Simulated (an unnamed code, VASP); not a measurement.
Two plane-wave programs on Cu

```
CELL_PARAMETERS angstrom
4.05104 0.00000 0.00000
-2.02552 3.50831 0.00000
0.00000 0.00000 2.43199
ATOMIC_POSITIONS crystal
Cu 0.00000 0.00000 0.00000
Cu 0.33333 0.66667 0.50000
Cu 0.66667 0.33333 0.50000
```

Alike in both runs: task single point; functional LDA; k mesh 10 × 10 × 15; occupations fermi-dirac, width 0.1 eV; no spin polarisation.

```csv
,VASP,unnamed code
version,VASP 6.6.1,unnamed code
potentials or method,"VASP PAW LDA potentials, release 64 (Cu_sv_GW)","plane waves (420 eV) with PAW, scalar-relativistic"
plane-wave cutoff (eV),820,420
valence electrons in the cell,57,57
```

VASP gave:

- pressure (GPa): -7.0
- traceless stress, the component that is largest in VASP (GPa): 0.08

Task: Which values does the unnamed code return?

Result: Pressure (GPa): -6.4; traceless stress, the component that is largest in VASP (GPa): 0.09.

The unnamed code warns that its potentials were made for another functional, while VASP's fit it. LDA's correlation is that of Perdew and Zunger in VASP and of Perdew and Wang (1992) in the unnamed code.

How long it took:

|  | VASP | unnamed code |
| --- | --- | --- |
| wall time | not given | 2.6 s |
| run on | 1 core | 2 threads |
| processor | AMD EPYC 7R43 (Zen 3) | Arm Neoverse V2 |
| launch command | `mpirun -np 1 vasp_std > vasp.out` | not recorded |

Each time is that of a single run on a shared host, so it is rough. A time includes anything else that the run computed. The unnamed code was a development build. These times show the scale of the cost.
